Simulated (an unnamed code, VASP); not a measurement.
BiTe in VASP and in the unnamed code

```xyz
2
Lattice="0.0000 3.2350 3.3321 3.2350 0.0000 3.3321 3.2350 3.2350 0.0000" Properties=species:S:1:pos:R:3 pbc="T T T"
Bi    0.0000    0.0000    0.0000
Te    3.2350    3.2350    3.3321
```

Change from the starting cell: strain +0.000 along x and y, +0.030 along z, atoms carried along.

Alike in both runs: task single point; functional r2SCAN; k mesh 14 × 14 × 14; occupations gaussian, width 0.15 eV; no spin polarisation.

```csv
,VASP,unnamed code
version,VASP 6.6.1,unnamed code
potentials or method,"VASP PAW PBE potentials, release 64 (Bi_d, Te)","scalar-relativistic, plane waves, PAW"
plane-wave cutoff (eV),520,500
valence electrons in the cell,21,31
```

|  | VASP | unnamed code | unnamed code less VASP |
| --- | --- | --- | --- |
| gap on the k mesh at the Fermi level (eV) | none | none | - |
| pressure (GPa) | -1.4 | -1.3 | +0.03 |
| traceless stress, the component that is largest in VASP (GPa) | -1.34 | -1.34 | +0.002 |

VASP's potentials were made for PBE, not for r2SCAN. A gap of «none» marks a metal or a gap that the smearing closes. VASP's potentials hold 21 valence electrons a cell and the unnamed code's 31, so a difference there can come from the potentials and not from the codes.

Neither program's run includes spin-orbit coupling.

Time and hardware:

- unnamed code: 20 s of wall time on 1 thread of an Intel Xeon 6975P-C (Granite Rapids), started by `dft run input.yaml --threads 1 --pin off --max-ram 2560MiB --backend cpu --events-out ev --progress --plain --runs-dir out`.

Each run was timed once on a host shared with other jobs, which can slow it. A run may also have computed things that aren't shown. The unnamed code was a development build. These times show the scale of the cost.
